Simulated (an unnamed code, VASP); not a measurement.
## Two plane-wave programs on NbTeS

INCAR

```
SYSTEM = NbTeS
PREC = Accurate
ENCUT = 400
EDIFF = 1E-6
ISMEAR = 0
SIGMA = 0.1
LREAL = .FALSE.
LASPH = .TRUE.
NELM = 120
ALGO = Normal
ISIF = 2
LWAVE = .FALSE.
LCHARG = .FALSE.
LDIPOL = .TRUE.
IDIPOL = 3
DIPOL = 0.5 0.5 0.398
GGA = PE
IVDW = 12
NBANDS = 34
GGA_COMPAT = .FALSE.
NELMDL = -8
```

File KPOINTS:

```
regular mesh
0
G
  12 12 1
  0 0 0
```

File POSCAR:

```
NbTeS
1.0
    3.4867845546      0.0000000000      0.0000000000
   -1.7433922773      3.0196440018      0.0000000000
    0.0000000000      0.0000000000     24.2706554509
Nb S Te
2 2 2
Direct
    0.0000000000      0.0000000000      0.2664253258
    0.1666666667      0.6666666667      0.5455825055
    0.3333333333      0.6666666667      0.3248914205
    0.5000000000      1.3333333333      0.6040486002
    0.6666666667      0.3333333333      0.1854090842
    0.8333333333      1.0000000000      0.4645662639
```

Input for the unnamed code:

```yaml
crystal:
  lattice:
    - [3.4867845546, 0.0, 0.0]
    - [-1.7433922773, 3.0196440018, 0.0]
    - [0.0, 0.0, 24.2706554509]
  atoms:
    - { symbol: Nb, position: [0.0, 0.0, 0.2664253258] }
    - { symbol: S, position: [0.3333333333, 0.6666666667, 0.3248914205] }
    - { symbol: Te, position: [0.6666666667, 0.3333333333, 0.1854090842] }
    - { symbol: Nb, position: [0.1666666667, 0.6666666667, 0.5455825055] }
    - { symbol: S, position: [0.5, 1.3333333333, 0.6040486002] }
    - { symbol: Te, position: [0.8333333333, 1.0, 0.4645662639] }
basis:
  ecutwfc: 420
kpoints:
  mp_grid: { grid: [12, 12, 1] }
hamiltonian:
  xc: pbe
  dispersion: d3bj
scf:
  occupations: { method: gaussian, width: 0.1 }
output:
  forces: true
  eigenvalues: true
efield:
  axis: 3
  dipole_correction: true
  ramp_width: 0.04
```

Alike in both runs: task single point; functional PBE; dispersion D3(BJ); k mesh 12 × 12 × 1; occupations gaussian, width 0.1 eV; no spin polarisation.

|  | VASP | unnamed code |
| --- | --- | --- |
| version | VASP 6.6.1 | unnamed code |
| potentials or method | VASP PAW PBE potentials, release 64 (Nb_sv, S, Te) | scalar-relativistic, plane waves, PAW |
| plane-wave cutoff (eV) | 400 | 420 |
| valence electrons in the cell | 50 | 70 |

VASP gave:

| Item | Value |
| --- | --- |
| gap on the k mesh at the Fermi level (eV) | none |
| rms of the force components (eV/Å) | 0.040 |

Task: What did the unnamed code give for the same quantities?

Result: gap on the k mesh at the Fermi level (eV): none; rms of the force components (eV/Å): 0.043.

A gap of «none» marks a metal or a gap that the smearing closes. VASP's potentials hold 50 valence electrons a cell and the unnamed code's 70, so a difference there can come from the potentials and not from the codes.

Neither program's run includes spin-orbit coupling.

Time and hardware:

- unnamed code: 67 s of wall time on 1 thread of an Arm Neoverse V1, started by `dft run input.yaml --threads 1 --pin off --max-ram 3072MiB --backend cpu --events-out ev --progress --plain --runs-dir out`.

Each time is that of a single run on a shared host, so it is rough. A time includes anything else that the run computed. The unnamed code was a development build.
